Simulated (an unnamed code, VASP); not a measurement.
# One calculation of AlN, two programs

```
Al N
1.0
     3.08862    0.00000    0.00000
    -1.54431    2.67482    0.00000
     0.00000    0.00000    4.74584
Al N
2 2
Direct
  0.33333 0.66667 0.00152
  0.66667 0.33333 0.50152
  0.33333 0.66667 0.38348
  0.66667 0.33333 0.88348
```

Change from the starting cell: engineering shear strain xz +0.0000, normal strain along z -0.0400.

Alike in both runs: task relaxation of the atoms; functional LDA; k mesh 9 × 9 × 6; occupations gaussian, width 0.05 eV; no spin polarisation.

|  | VASP | unnamed code |
| --- | --- | --- |
| version | VASP 6.6.1 | unnamed code |
| potentials or method | VASP PAW LDA potentials, release 64 (Al, N), cutoff 520 eV | scalar-relativistic, plane waves, PAW |
| valence electrons in the cell | 16 | 16 |

```tsv
	VASP	unnamed code	unnamed code less VASP
gap on the k mesh at the Fermi level, each at its own relaxed structure (eV)	4.51	4.51	-0.006
```

LDA's correlation is that of Perdew and Zunger in VASP and of Perdew and Wang (1992) in the unnamed code. The unnamed code's warnings: stress scf threshold loose.

Cost of the runs:

- unnamed code: 11 s of wall time on 1 thread of an Intel Xeon Platinum 8259CL (Skylake/Cascade Lake), started by `dft run input.yaml --threads 1 --pin off --max-ram 2048MiB --backend cpu --events-out ev --progress --plain --runs-dir out`.

Each time is that of a single run on a host shared with other jobs, which can slow it. The unnamed code's time covers its whole relaxation, of 5 steps. The unnamed code was a development build. These times show the scale of the cost.
